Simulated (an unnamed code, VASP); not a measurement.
## BN: VASP beside the unnamed code

Contents of INCAR:

```
ALGO = Normal ; EDIFF = 1E-7
EDIFFG = -0.002 ; ENCUT = 600
GGA_COMPAT = F ; IBRION = 2
ISIF = 3 ; ISMEAR = 0
LASPH = T ; LCHARG = F
LREAL = F ; LWAVE = F
NELM = 120 ; NELMIN = 4
NSW = 100 ; PREC = Accurate
SIGMA = 0.02
```

The input KPOINTS:

```
k-points
0
Gamma
  8 8 8
```

POSCAR

```
BN
1.0
    0.0000000000      1.7899407152      1.7899407152
    1.7899407152      0.0000000000      1.7899407152
    1.7899407152      1.7899407152      0.0000000000
B N
1 1
Direct
    0.0000000000      0.0000000000      0.0000000000
    0.2500000000      0.2500000000      0.2500000000
```

Input for the unnamed code:

```yaml
crystal:
  lattice:
    - [0.0, 1.7899407191, 1.7899407191]
    - [1.7899407191, 0.0, 1.7899407191]
    - [1.7899407191, 1.7899407191, 0.0]
  atoms:
    - { symbol: B, position: [0.0, 0.0, 0.0] }
    - { symbol: "N", position: [0.25, 0.25, 0.25] }
basis:
  ecutwfc: 420
kpoints:
  mp_grid: { grid: [8, 8, 8] }
hamiltonian:
  xc: lda
  pseudopotentials: { kind: paw, paw: { folder: soft_1 } }
scf:
  occupations: { method: gaussian, width: 0.02 }
output:
  forces: true
  stress: true
  eigenvalues: true
  write_density: true
  write_potential: true
  elf: true
  volumetric_format: npy
relax:
  adjacent_minimum: "off"
  f_tol: 0.002
  max_steps: 80
  cell: { stress_tol: 0.02 }
```

Alike in both runs: task relaxation of cell and atoms; functional LDA; k mesh 8 × 8 × 8; occupations gaussian, width 0.02 eV; no spin polarisation.

```csv
,VASP,unnamed code
version,VASP 6.6.1,unnamed code
potentials or method,"VASP PAW LDA potentials, release 64 (B, N), cutoff 600 eV","scalar-relativistic, plane waves, PAW"
valence electrons in the cell,8,8
```

```tsv
	VASP	unnamed code	unnamed code less VASP
gap on the k mesh at the Fermi level, each at its own relaxed structure (eV)	4.37	4.39	+0.014
relaxed volume (Å³/atom)	5.75	5.73	-0.014
relaxed cell length with the largest relative difference (Å)	2.533	2.531	-0.0020
```

LDA's correlation is that of Perdew and Zunger in VASP and of Perdew and Wang (1992) in the unnamed code.

Cost of the runs:

- unnamed code: 0.26 s of wall time on 4 threads of an AMD EPYC 9R45 (Zen 5), started by `dft run input.yaml --threads 4 --pin off --max-ram 10240MiB --backend cpu --events-out ev --progress --plain --runs-dir out`.

Each run was timed once on a shared host, so it is rough. The unnamed code's time covers its whole relaxation, of 2 steps. The unnamed code was a development build. These times show the scale of the cost.
